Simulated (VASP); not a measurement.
Here is a VASP 6.6.1 calculation.

The input POSCAR:

```
Nb2FeTeO6
1.0
    0.0000000000      3.6377663800      3.6377663800
    3.6377663800      0.0000000000      3.6377663800
    3.6377663800      3.6377663800      0.0000000000
O Nb Te Fe
6 2 1 1
Direct
    0.7392000000      0.2608000000      0.2608000000
    0.2608000000      0.7392000000      0.2608000000
    0.2608000000      0.7392000000      0.7392000000
    0.7392000000      0.2608000000      0.7392000000
    0.2608000000      0.2608000000      0.7392000000
    0.7392000000      0.7392000000      0.2608000000
    0.2500000000      0.2500000000      0.2500000000
    0.7500000000      0.7500000000      0.7500000000
    0.5000000000      0.5000000000      0.5000000000
    0.0000000000      0.0000000000      0.0000000000
```

The input INCAR.step1:

```
SYSTEM = Nb2FeTeO6
ALGO = Normal
EDIFF = 1E-4
ENCUT = 520
GGA = PE
ISMEAR = 0
LASPH = .True.
LCHARG = .False.
LREAL = .False.
LWAVE = .True.
NBANDS = 49
NELM = 60
PREC = Accurate
SIGMA = 0.0127
```

File INCAR.step2:

```
SYSTEM = Nb2FeTeO6
ALGO = Normal
EDIFF = 1E-6
ENCUT = 520
ISIF = 2
ISMEAR = 0
ISTART = 1
LASPH = .True.
LCHARG = .False.
LMIXTAU = .True.
LREAL = .False.
LWAVE = .False.
METAGGA = R2SCAN
NBANDS = 49
NELM = 60
PREC = Accurate
SIGMA = 0.0127
```

The input KPOINTS:

```
k-points
0
Gamma
  4 4 4
  0 0 0
```

Potentials or basis: VASP PAW PBE potentials, release 64 (O, Nb_sv, Te, Fe).

Run with:

```console
$ cat potpaw_PBE.64/O/POTCAR potpaw_PBE.64/Nb_sv/POTCAR potpaw_PBE.64/Te/POTCAR potpaw_PBE.64/Fe/POTCAR > POTCAR
$ cp INCAR.step1 INCAR
$ mpirun -np 1 vasp_std > vasp.out
$ cp INCAR.step2 INCAR
$ mpirun -np 1 vasp_std > vasp.out
```

Problem. What does it give for the largest force?

Solution. 5.938 eV/Å.

Problem. Predict the pressure.

Solution. 54.1 GPa.

Forces on the atoms (eV/Å):
```
O   -5.938  0.000  0.000
O    0.000 -5.938  0.000
O    5.938  0.000  0.000
O    0.000  5.938  0.000
O    0.000  0.000 -5.938
O    0.000  0.000  5.938
Nb   0.000  0.000  0.000
Nb   0.000  0.000  0.000
Te   0.000  0.000  0.000
Fe   0.000  0.000  0.000
```

Caveat: the k points lie up to 0.37 Å⁻¹ apart; the PAW data sets were made with another functional, which shifts forces and pressure a little; spin-orbit coupling is left out, which moves the levels of the heavy elements; the run has no spin polarisation; semilocal functionals often make such compounds metallic where correlation or magnetic order opens a gap, which also shifts bond lengths. Spin polarisation is off, so any magnetic state and its effect on volume and gap are missing.

Time and hardware: the r2SCAN single point behind this (10 atoms in its input) needed 4.5 min of wall time on one MPI rank of Intel Xeon Platinum 8375C (Ice Lake). The host was shared with other jobs, which can slow a run.
